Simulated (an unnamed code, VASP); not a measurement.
**Li2MgH: VASP beside the unnamed code**

The input INCAR:

```
ALGO = Normal
EDIFF = 1E-7
EDIFFG = -0.04
ENCUT = 750
GGA = PE
GGA_COMPAT = F
IBRION = 2
ISIF = 3
ISMEAR = 0
LASPH = T
LCHARG = F
LREAL = F
LWAVE = F
NELM = 120
NELMIN = 4
NSW = 90
PREC = Accurate
SIGMA = 0.1
```

The input KPOINTS:

```
k-points
0
Gamma
  6 6 4
```

The input POSCAR:

```
Li2MgH
1.0
    3.5709396000      0.0000000000      0.0000000000
   -1.7854698000      3.0925244100      0.0000000000
    0.0000000000      0.0000000000      6.3152549800
Li Mg H
2 1 1
Direct
    0.0000000000      0.0000000000      0.0000000000
    0.3333333300      0.6666666700      0.6214221800
    0.0000000000      0.0000000000      0.3964632800
    0.3333333300      0.6666666700      0.9253773600
```

Input for the unnamed code:

```yaml
crystal:
  lattice:
    - [3.5709396, 0.0, 0.0]
    - [-1.7854698, 3.09252441, 0.0]
    - [0.0, 0.0, 6.31525498]
  atoms:
    - { symbol: Li, position: [0.0, 0.0, 0.0] }
    - { symbol: Li, position: [0.33333333, 0.66666667, 0.62142218] }
    - { symbol: Mg, position: [0.0, 0.0, 0.39646328] }
    - { symbol: H, position: [0.33333333, 0.66666667, 0.92537736] }
basis:
  ecutwfc: 420
kpoints:
  mp_grid: { grid: [6, 6, 4] }
hamiltonian:
  xc: pbe
scf:
  occupations: { method: gaussian, width: 0.1 }
  lower_state_search: "off"
output:
  forces: true
  stress: true
  eigenvalues: true
relax:
  adjacent_minimum: "off"
  f_tol: 0.04
  max_steps: 70
  cell: { stress_tol: 0.4 }
```

Alike in both runs: task relaxation of cell and atoms; functional PBE; k mesh 6 × 6 × 4; occupations gaussian, width 0.1 eV; no spin polarisation.

|  | VASP | unnamed code |
| --- | --- | --- |
| version | VASP 6.6.1 | unnamed code |
| potentials or method | VASP PAW PBE potentials, release 64 (Li_sv, Mg_sv, H), cutoff 750 eV | scalar-relativistic, plane waves, PAW |
| valence electrons in the cell | 17 | 17 |

The unnamed code gave:

- gap on the k mesh at the Fermi level, each at its own relaxed structure (eV): none
- relaxed volume (Å³/atom): 16.26
- relaxed cell length with the largest relative difference (Å): 7.994

Problem. Estimate VASP's values.

Solution. gap on the k mesh at the Fermi level, each at its own relaxed structure (eV): none; relaxed volume (Å³/atom): 16.07; relaxed cell length with the largest relative difference (Å): 7.952.

A gap of «none» marks a metal or a gap that the smearing closes.

How long it took:

|  | VASP | unnamed code |
| --- | --- | --- |
| wall time | not given | 27 s |
| run on | 1 core | 1 thread |
| processor | Intel Xeon 6975P-C (Granite Rapids) | Arm Neoverse V2 |
| launch command | `mpirun -np 1 vasp_std > vasp.out` | `dft run input.yaml --threads 1 --pin off --max-ram 2048MiB --backend cpu --events-out ev --progress --plain --runs-dir out` |

Each time is that of a single run on a host shared with other jobs, which can slow it. The unnamed code's time covers its whole relaxation, of 11 steps. The unnamed code was a development build. These times show the scale of the cost.
